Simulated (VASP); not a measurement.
## V2O5: electric field gradients with r2SCAN

Crystal: V2O5.

```xyz
28
Lattice="9.9843 0.0000 0.0000 0.0000 3.5724 0.0000 0.0000 0.0000 9.9715" Properties=species:S:1:pos:R:3 pbc="T T T"
V     1.2500    2.6793    0.1534
V     3.7422    0.8931    5.1391
V     6.2422    2.6793    4.8324
V     8.7343    0.8931    9.8181
V     0.7031    0.8931    6.0308
V     4.2890    2.6793    1.0451
V     5.6953    0.8931    8.9265
V     9.2812    2.6793    3.9407
O     0.0387    2.6793    2.5272
O     0.6327    2.6793    5.4174
O     0.7081    0.8931    0.3537
O     2.0947    2.6793    8.7761
O     2.4376    0.8931    6.3795
O     2.5546    2.6793    1.3937
O     2.8975    0.8931    3.7903
O     4.2841    2.6793    5.3395
O     4.3594    0.8931    0.4317
O     4.9535    0.8931    7.5129
O     5.0309    2.6793    2.4586
O     5.6249    2.6793    9.5398
O     5.7003    0.8931    4.6320
O     7.0868    2.6793    6.1812
O     7.4298    0.8931    8.5778
O     7.5467    2.6793    3.5921
O     7.8897    0.8931    1.1954
O     9.2762    2.6793    9.6178
O     9.3516    0.8931    4.5541
O     9.9456    0.8931    7.4443
```

```yaml
Program: VASP 6.6.1
Task: electric field gradients
Functional: r2SCAN
Potentials_or_basis: VASP PAW PBE potentials, release 64 (V_sv, O)
Cutoff: 520 eV
k_mesh: 3 × 6 × 3
Occupations: fermi-dirac, width 0.02 eV
Spin: no spin polarisation
Dipole_correction: no
Further_INCAR_settings: LREAL = Auto; ALGO = Normal; EDIFF = 1e-08; NBANDS = 132
```

| Quantity | Value |
| --- | --- |
| Pressure | -1.2 GPa |
| Largest force | 0.382 eV/Å |
| Band gap on the k mesh | 2.29 eV (least direct gap 2.39 eV) |
| Largest electric field gradient by atom | V +10.3, -14.3 (each value once); O +14.9, -47.1, -52.7, -20.7, -44.4 (each value once) V/Å² |

Forces on the atoms (eV/Å):
```
V    0.195  0.000 -0.222
V   -0.195  0.000 -0.222
V    0.195  0.000  0.222
V   -0.195  0.000  0.222
V   -0.084  0.000  0.286
V    0.084  0.000  0.286
V   -0.084  0.000 -0.286
V    0.084  0.000 -0.286
O   -0.162  0.000  0.302
O   -0.013  0.000  0.019
O    0.012  0.000  0.002
O   -0.199  0.000  0.326
O   -0.037  0.000 -0.105
O    0.037  0.000 -0.105
O    0.199  0.000  0.326
O   -0.012  0.000  0.002
O    0.013  0.000  0.019
O    0.162  0.000  0.302
O   -0.162  0.000 -0.302
O   -0.013  0.000 -0.019
O    0.012  0.000 -0.002
O   -0.199  0.000 -0.326
O   -0.037  0.000  0.105
O    0.037  0.000  0.105
O    0.199  0.000 -0.326
O   -0.012  0.000 -0.002
O    0.013  0.000 -0.019
O    0.162  0.000 -0.302
```

Stress tensor (GPa, compression positive):
```
-1.20  0.00  0.00
 0.00 -0.58  0.00
 0.00  0.00 -1.71
```

Levels at points of the mesh, in eV from the valence-band top:
```tsv
k point	band 109	band 110	band 111	band 112	band 113	band 114	band 115	band 116
(0.00, 0.00, 0.00)	-0.48	-0.37	-0.15	-0.11	2.29	2.35	2.44	2.55
(0.00, 0.50, 0.00)	-0.15	-0.15	-0.05	-0.05	2.71	2.71	2.79	2.79
```

Electric field gradients, principal values (V/Å²):
```
atom   least   middle  greatest (by size)
 1 V  -3.721   -6.573              10.294
 2 V  -3.721   -6.573              10.294
 3 V  -3.721   -6.573              10.294
 4 V  -3.721   -6.573              10.294
 5 V   3.233   11.075             -14.308
 6 V   3.233   11.075             -14.308
 7 V   3.233   11.075             -14.308
 8 V   3.233   11.075             -14.308
 9 O  -1.338  -13.589              14.926
10 O   6.522   40.542             -47.063
11 O  10.094   42.613             -52.707
12 O   8.332   12.414             -20.746
13 O  20.746   23.642             -44.389
14 O  20.746   23.642             -44.389
15 O   8.332   12.414             -20.746
16 O  10.094   42.613             -52.707
17 O   6.522   40.542             -47.063
18 O  -1.338  -13.589              14.926
19 O  -1.338  -13.589              14.926
20 O   6.522   40.542             -47.063
21 O  10.094   42.613             -52.707
22 O   8.332   12.414             -20.746
23 O  20.746   23.642             -44.389
24 O  20.746   23.642             -44.389
25 O   8.332   12.414             -20.746
26 O  10.094   42.613             -52.707
27 O   6.522   40.542             -47.063
28 O  -1.338  -13.589              14.926
```

Wall time 19 min on 1 × NVIDIA H100 80GB with 1 thread of AMD EPYC 7R13 Processor (Zen 3), with other jobs on the host, peak memory 1.8 GiB.

Caveat: without QUAD_EFG the Cq values of the log hold for a quadrupole moment of 1 mb, not for the nuclei; the PAW data sets were made with another functional, which shifts forces and pressure a little. A k mesh can miss the band edges.
